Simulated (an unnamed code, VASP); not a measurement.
Li2TaO3: VASP beside the unnamed code

```
Li Ta O
1.0
     3.78525    0.00000    0.00000
     0.00000    3.78525    0.00000
     0.00000    0.00000    7.66587
Li Ta O
2 1 3
Cartesian
  0.0000 0.0000 7.5806
  0.0000 0.0000 4.2169
  1.8926 1.8926 2.7605
  1.8926 1.8926 0.9655
  1.8926 0.0000 3.3372
  0.0000 1.8926 3.3372
```

Alike in both runs: functional PBE; k mesh 4 × 4 × 4; occupations gaussian, width 0.1 eV; no spin polarisation.

The unnamed code relaxed the structure, and its values are those at the end. VASP's run is a single point on that final structure, the one shown.

|  | VASP | unnamed code |
| --- | --- | --- |
| version | VASP 6.6.1 | unnamed code |
| potentials or method | VASP PAW PBE potentials, release 64 (Li_sv, Ta_sv_GW, O) | scalar-relativistic, plane waves, PAW |
| plane-wave cutoff (eV) | 880 | 420 |
| valence electrons in the cell | 37 | 37 |

```csv
,VASP,unnamed code,unnamed code less VASP
gap on the k mesh at the Fermi level (eV),none,none,-
pressure (GPa),0.3,0.0,-0.30
rms of the force components (eV/Å),0.065,0.002,-0.0631
```

A gap of «none» marks a metal or a gap that the smearing closes. The functional is the same, so the differences come from potentials, cutoffs and numerics.

The k mesh is coarse, so the values compare programs but aren't converged. Neither program's run includes spin-orbit coupling.

Time and hardware:

|  | VASP | unnamed code |
| --- | --- | --- |
| wall time | not given | 261 s |
| run on | 1 core | 1 thread |
| processor | Intel Xeon Platinum 8259CL (Skylake/Cascade Lake) | Intel Xeon at 2.5 GHz (Skylake/Cascade Lake) |
| launch command | `mpirun -np 1 vasp_std > vasp.out` | `dft run input.yaml --threads 1 --pin off --max-ram 2560MiB --backend cpu --events-out ev --progress --plain --runs-dir out` |

Each time is that of a single run on a shared host, so it is rough. The unnamed code's time covers its whole relaxation, of 30 steps. The unnamed code was a development build. These times show the scale of the cost.
